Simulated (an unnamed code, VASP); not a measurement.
CdS: VASP beside the unnamed code

Contents of POSCAR:

```
CdS
1.0
    4.2895392999      0.0000000000      0.0000000000
   -2.1447696499      3.6066504895      0.0000000000
    0.0000000000      0.0000000000      6.7660105241
Cd S
2 2
Direct
    0.3332357612      0.6664715223     -0.0026159542
    0.6667642388      0.3335284777      0.4973840458
    0.3290623413      0.6581246826      0.3776159542
    0.6709376587      0.3418753174      0.8776159542
```

Contents of INCAR.step1:

```
SYSTEM = CdS
ALGO = Normal
EDIFF = 1E-4
ENCUT = 520
GGA = PE
ISMEAR = 0
LASPH = .TRUE.
LCHARG = .FALSE.
LREAL = .FALSE.
LWAVE = .TRUE.
NBANDS = 26
NELM = 60
PREC = Accurate
SIGMA = 0.01
```

INCAR.step2

```
SYSTEM = CdS
ALGO = Normal
EDIFF = 1E-6
ENCUT = 520
ISIF = 2
ISMEAR = 0
ISTART = 1
LASPH = .TRUE.
LCHARG = .TRUE.
LELF = .TRUE.
LMIXTAU = .TRUE.
LREAL = .FALSE.
LVHAR = .TRUE.
LWAVE = .FALSE.
METAGGA = R2SCAN
NBANDS = 26
NELM = 60
PREC = Accurate
SIGMA = 0.01
```

Contents of KPOINTS:

```
k-points
0
G
  12 12 4
  0 0 0
```

Input for the unnamed code:

```yaml
crystal:
  lattice:
    - [4.2895392999, 0.0, 0.0]
    - [-2.1447696499, 3.6066504895, 0.0]
    - [0.0, 0.0, 6.7660105241]
  atoms:
    - { symbol: Cd, position: [0.3332357612, 0.6664715223, -0.0026159542] }
    - { symbol: Cd, position: [0.6667642388, 0.3335284777, 0.4973840458] }
    - { symbol: S, position: [0.3290623413, 0.6581246826, 0.3776159542] }
    - { symbol: S, position: [0.6709376587, 0.3418753174, 0.8776159542] }
kpoints:
  mp_grid: { grid: [12, 12, 4] }
  band_path:
    path:
      - [0.0, 0.0, 0.0]
      - [0.5, 0.0, 0.0]
      - [0.3333333333, 0.3333333333, 0.0]
      - [0.0, 0.0, 0.5]
      - [0.5, 0.0, 0.5]
      - [0.3333333333, 0.3333333333, 0.5]
    npoints: 1
hamiltonian:
  xc: r2scan
scf:
  occupations: { method: fixed }
  n_extra_bands: 5
output:
  forces: true
  stress: true
  eigenvalues: true
```

Change from the starting cell: uniaxial_x strain +3.0%.

Alike in both runs: task single point; functional r2SCAN; k mesh 12 × 12 × 4; no spin polarisation.

```csv
,VASP,unnamed code
version,VASP 6.6.1,unnamed code
potentials or method,"VASP PAW PBE potentials, release 64 (Cd, S)","plane waves, PAW"
plane-wave cutoff (eV),520,500
occupations,"gaussian, width 0.01 eV",fixed
valence electrons in the cell,36,52
```

|  | VASP | unnamed code | unnamed code less VASP |
| --- | --- | --- | --- |
| gap on the k mesh at the Fermi level (eV) | 1.53 | 1.53 | +0.007 |
| pressure (GPa) | -1.4 | -1.7 | -0.27 |
| traceless stress, the component that is largest in VASP (GPa) | -0.74 | -0.74 | +0.007 |

VASP's potentials were made for PBE, not for r2SCAN. VASP's potentials hold 36 valence electrons a cell and the unnamed code's 52, so a difference there can come from the potentials and not from the codes.

Time and hardware:

|  | VASP | unnamed code |
| --- | --- | --- |
| wall time | not given | 42 s |
| run on | 1 core | 2 threads |
| processor | AMD EPYC 9R45 (Zen 5) | Arm Neoverse V2 |
| launch command | `mpirun -np 1 vasp_std > vasp.out` | `dft run input.yaml --threads 2 --pin off --max-ram 2211MiB --backend cpu --events-out ev --progress --plain --runs-dir out` |

Each time is that of a single run on a shared host, so it is rough. A time includes anything else that the run computed. The unnamed code was a development build.
